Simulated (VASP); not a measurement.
Write the native input for VASP 6.6.1 that does the following.

- Task: single point
- Functional: PBE
- Potentials or basis: VASP PAW PBE potentials, release 64 (Ge_d, W_sv)
- Cutoff: 500 eV
- k mesh: 8 × 8 × 8
- Occupations: gaussian, width 0.2 eV
- Spin: no spin polarisation
- Dipole correction: no
- Further INCAR settings: ALGO = Normal; EDIFF = 1e-06; NBANDS = 21

The structure of GeW lies in POSCAR:

```
GeW
1.0
   -2.5126100703      2.5126100703      1.3614752656
    2.5126100703     -2.5126100703      1.3614752656
    2.5126100703      2.5126100703     -1.3614752656
Ge W
1 1
Direct
    0.0000000000      0.0000000000      0.0000000000
    0.2500000000      0.7500000000      0.5000000000
```

The cell was generated, and may not be a known phase.

The input as run:

INCAR

```
SYSTEM = GeW
  PREC = Accurate
  ENCUT = 500
  EDIFF = 1E-6
  ISMEAR = 0
  SIGMA = 0.2
  LREAL = .FALSE.
  LASPH = .TRUE.
  NELM = 120
  ALGO = Normal
  ISIF = 2
  LWAVE = .FALSE.
  LCHARG = .FALSE.
  GGA = PE
  NBANDS = 21
  GGA_COMPAT = .FALSE.
```

KPOINTS

```
regular mesh
0
G
  8 8 8
  0 0 0
```

Potentials or basis: VASP PAW PBE potentials, release 64 (Ge_d, W_sv).

Launch:

```sh
$ cat potpaw_PBE.64/Ge_d/POTCAR potpaw_PBE.64/W_sv/POTCAR > POTCAR
$ mpirun -np 1 vasp_std > vasp.out
```

Results of the run:

The pressure is 0.0 GPa and the band gap on the k mesh is zero (bands 14 and 15 overlap by 1.85 eV).

Caveat: spin-orbit coupling is left out, which moves the levels of the heavy elements.

Wall time 52 s on 1 thread of Intel Xeon 8481C, with other jobs on the host, peak memory 0.18 GiB.
